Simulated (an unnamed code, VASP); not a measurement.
## Al: VASP beside the unnamed code

INCAR

```
SYSTEM = Al
PREC = Accurate
ENCUT = 520
EDIFF = 1E-6
ISMEAR = 0
SIGMA = 0.1
LREAL = .False.
LASPH = .True.
NELM = 60
ALGO = Fast
ISIF = 2
LWAVE = .False.
LCHARG = .True.
LDIPOL = .True.
IDIPOL = 3
DIPOL = 0.5 0.5 0.652
GGA = PE
LELF = .True.
LVHAR = .True.
LVACPOTAV = .True.
NBANDS = 30
```

File KPOINTS:

```
regular mesh
0
Gamma
  7 6 1
  0 0 0
```

The input POSCAR:

```
Al
1.0
    5.2931304608      0.0000000000      0.0000000000
    0.0000000000      5.6802178802      0.0000000000
    0.0000000000      0.0000000000     28.4770942347
Al
12
Direct
    0.3754402169      0.8038141738      0.5576128114
    0.8739542726      0.7021764185      0.5836332018
    0.3727818851      0.3283834867      0.5836251630
    0.8743711670      0.2271063329      0.5576728438
    0.1723083528      0.5856926528      0.6575376811
    0.5948151359      0.9591919307      0.6441977333
    0.0948088325      0.0692696946      0.6440555977
    0.6725077753      0.4426592711      0.6573855425
    0.8519300616      0.6436666525      0.7388393000
    0.3352869010      0.8936636356      0.7307999212
    0.8357070118      0.1333824277      0.7307337203
    0.3531231231      0.3834574015      0.7387957891
```

Input for the unnamed code:

```yaml
crystal:
  lattice:
    - [5.2931304608, 0.0, 0.0]
    - [0.0, 5.6802178802, 0.0]
    - [0.0, 0.0, 28.4770942347]
  atoms:
    - { symbol: Al, position: [0.3754402169, 0.8038141738, 0.5576128114] }
    - { symbol: Al, position: [0.8739542726, 0.7021764185, 0.5836332018] }
    - { symbol: Al, position: [0.3727818851, 0.3283834867, 0.583625163] }
    - { symbol: Al, position: [0.874371167, 0.2271063329, 0.5576728438] }
    - { symbol: Al, position: [0.1723083528, 0.5856926528, 0.6575376811] }
    - { symbol: Al, position: [0.5948151359, 0.9591919307, 0.6441977333] }
    - { symbol: Al, position: [0.0948088325, 0.0692696946, 0.6440555977] }
    - { symbol: Al, position: [0.6725077753, 0.4426592711, 0.6573855425] }
    - { symbol: Al, position: [0.8519300616, 0.6436666525, 0.7388393] }
    - { symbol: Al, position: [0.335286901, 0.8936636356, 0.7307999212] }
    - { symbol: Al, position: [0.8357070118, 0.1333824277, 0.7307337203] }
    - { symbol: Al, position: [0.3531231231, 0.3834574015, 0.7387957891] }
basis:
  ecutwfc: 420
kpoints:
  mp_grid: { grid: [7, 6, 1] }
hamiltonian:
  xc: pbe
scf:
  occupations: { method: gaussian, width: 0.1 }
output:
  forces: true
  stress: true
  eigenvalues: true
  write_density: true
  write_potential: true
  elf: true
  volumetric_format: npy
efield:
  axis: 3
  dipole_correction: true
  ramp_width: 0.04
```

Alike in both runs: task single point; functional PBE; k mesh 7 × 6 × 1; occupations gaussian, width 0.1 eV; no spin polarisation.

```csv
,VASP,unnamed code
version,VASP 6.6.1,unnamed code
potentials or method,"VASP PAW PBE potentials, release 64 (Al)","scalar-relativistic, plane waves, PAW"
plane-wave cutoff (eV),520,420
valence electrons in the cell,36,36
```

|  | VASP | unnamed code | unnamed code less VASP |
| --- | --- | --- | --- |
| gap on the k mesh at the Fermi level (eV) | none | none | - |
| rms of the force components (eV/Å) | 0.202 | 0.202 | 0.0000 |
| work function, face that differs most (eV) | 4.00 | 4.00 | -0.002 |

Atom by atom the forces differ by 0.001 eV/Å (rms over components). A gap of «none» marks a metal or a gap that the smearing closes. The functional is the same, so the differences come from potentials, cutoffs and numerics. The unnamed code's warnings: xc potential rough in thin density.

Cost of the runs:

|  | VASP | unnamed code |
| --- | --- | --- |
| wall time | not given | 13 s |
| run on | 1 core | 4 threads |
| processor | Intel Xeon 6975P-C (Granite Rapids) | Intel Xeon Platinum 8375C (Ice Lake) |
| launch command | `mpirun -np 1 vasp_std > vasp.out` | `dft run input.yaml --threads 4 --pin off --max-ram 10240MiB --backend cpu --events-out ev --progress --plain --runs-dir out` |

Each time is that of a single run on a shared host, so it is rough. A time includes anything else that the run computed. The unnamed code was a development build. These times show the scale of the cost.
